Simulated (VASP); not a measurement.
Input of a VASP 6.6.1 run:

INCAR

```
SYSTEM = Cu30CO2
PREC = Accurate
ENCUT = 520
EDIFF = 1E-7
ISMEAR = 0
SIGMA = 0.1
LREAL = Auto
LASPH = .TRUE.
NELM = 80
ALGO = Normal
ISIF = 2
LWAVE = .FALSE.
LCHARG = .TRUE.
LDIPOL = .TRUE.
IDIPOL = 3
DIPOL = 0.5 0.5 0.525
GGA = PE
LELF = .TRUE.
LVHAR = .TRUE.
LVACPOTAV = .TRUE.
NBANDS = 195
LUSENCCL = .FALSE.
```

The input KPOINTS:

```
Automatic mesh
0
G
  4 4 1
  0 0 0
```

POSCAR

```
Cu30CO2
1.0
    7.2300000000      0.0000000000      0.0000000000
    0.0000000000      7.6685730420      0.0000000000
    0.0000000000      0.0000000000     22.1123820280
Cu C O
30 1 2
Direct
    0.0000000000      0.0000000000      0.3844000158
    0.5000000000      0.0000000000      0.3844000158
    0.0000000000      0.3333333333      0.3844000158
    0.5000000000      0.3333333333      0.3844000158
    0.0000000000      0.6666666667      0.3844000158
    0.5000000000      0.6666666667      0.3844000158
    0.2500000000      0.1666666667      0.4422000079
    0.7500000000      0.1666666667      0.4422000079
    0.2500000000      0.5000000000      0.4422000079
    0.7500000000      0.5000000000      0.4422000079
    0.2500000000      0.8333333333      0.4422000079
    0.7500000000      0.8333333333      0.4422000079
    0.0000033859     -0.0000134886      0.4997119180
    0.5000010933     -0.0000300303      0.4996310375
    0.0000064554      0.3333177010      0.4995900002
    0.4999976485      0.3333594079      0.4996310341
    0.0000071235      0.6666788851      0.4996623303
    0.4999976289      0.6666469601      0.4996333181
    0.2500972713      0.1666122228      0.5601231282
    0.7499036652      0.1666052298      0.5601245812
    0.2499761382      0.5000088226      0.5601920431
    0.7500254680      0.5000130077      0.5601784858
    0.2500167537      0.8333316997      0.5601295487
    0.7499906451      0.8333342008      0.5601365669
    0.0000099059      0.0000178556      0.6126010924
    0.4999978681     -0.0000339457      0.6124960026
   -0.0000018677      0.3333297774      0.6124822924
    0.5000012395      0.3333528341      0.6124643173
    0.0000069279      0.6665928573      0.6125729176
    0.4999990912      0.6666253584      0.6124652050
    0.0282187787      0.5024118432      0.7734989243
    0.0286756218      0.3502352093      0.7776448658
    0.0277298921      0.6546540817      0.7694212671
```

Potentials or basis: VASP PAW PBE potentials, release 64 (Cu, C, O).

Command:

```sh
$ cat potpaw_PBE.64/Cu/POTCAR potpaw_PBE.64/C/POTCAR potpaw_PBE.64/O/POTCAR > POTCAR
$ mpirun -np 1 vasp_std > vasp.out
```

(1) What does it give for the band gap on the k mesh?

(2) What does it give for the largest force?

## Answers

(1) zero (bands 173 and 174 overlap by 0.39 eV).

(2) 0.642 eV/Å.

Time and hardware: the PBE single point behind this (33 atoms in its input) took 15 min on one NVIDIA H100 GPU, with one MPI rank of AMD EPYC 7R13 (Zen 3). The host and GPU were shared, so the time is rough.
